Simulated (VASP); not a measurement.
Wanted: the native input for a VASP 6.6.1 run.

| Property | Result |
| --- | --- |
| Task | single point |
| Functional | PBEsol |
| Potentials or basis | VASP PAW PBE potentials, release 64 (Ba_sv, S) |
| Cutoff | 520 eV |
| k mesh | 6 × 6 × 6 |
| Occupations | gaussian, width 0.01 eV |
| Spin | no spin polarisation |
| Dipole correction | no |
| Further INCAR settings | ALGO = Normal; EDIFF = 1e-06; NBANDS = 15 |

The structure of BaS lies in POSCAR:

```
BaS
1.0
    0.0000000000      3.2119099263      3.2119099263
    3.2119099263      0.0000000000      3.2119099263
    3.2119099263      3.2119099263      0.0000000000
Ba S
1 1
Direct
    0.0000000000      0.0000000000      0.0000000000
    0.5000000000      0.5000000000      0.5000000000
```

The input as run:

INCAR

```
SYSTEM = BaS
PREC = Accurate
ENCUT = 520
EDIFF = 1E-6
ISMEAR = 0
SIGMA = 0.01
LREAL = .False.
LASPH = .True.
NELM = 60
ALGO = Normal
ISIF = 2
LWAVE = .False.
LCHARG = .True.
GGA = PS
LELF = .True.
LVHAR = .True.
NBANDS = 15
```

KPOINTS

```
regular mesh
0
Gamma
  6 6 6
  0 0 0
```

Potentials or basis: VASP PAW PBE potentials, release 64 (Ba_sv, S).

Run with:

```sh
$ cat potpaw_PBE.64/Ba_sv/POTCAR potpaw_PBE.64/S/POTCAR > POTCAR
$ mpirun -np 1 vasp_std > vasp.out
```

Results of the run:

| Item | Value |
| --- | --- |
| Pressure | -1.2 GPa |
| Band gap on the k mesh | 2.01 eV (least direct gap 2.16 eV) |

Caveat: the PAW data sets were made with another functional, which shifts forces and pressure a little; spin-orbit coupling is left out, which moves the levels of the heavy elements.

It took 30 s on 1 thread of Oxide Virtual Turin-like Processor (shared host), peak memory 0.17 GiB.
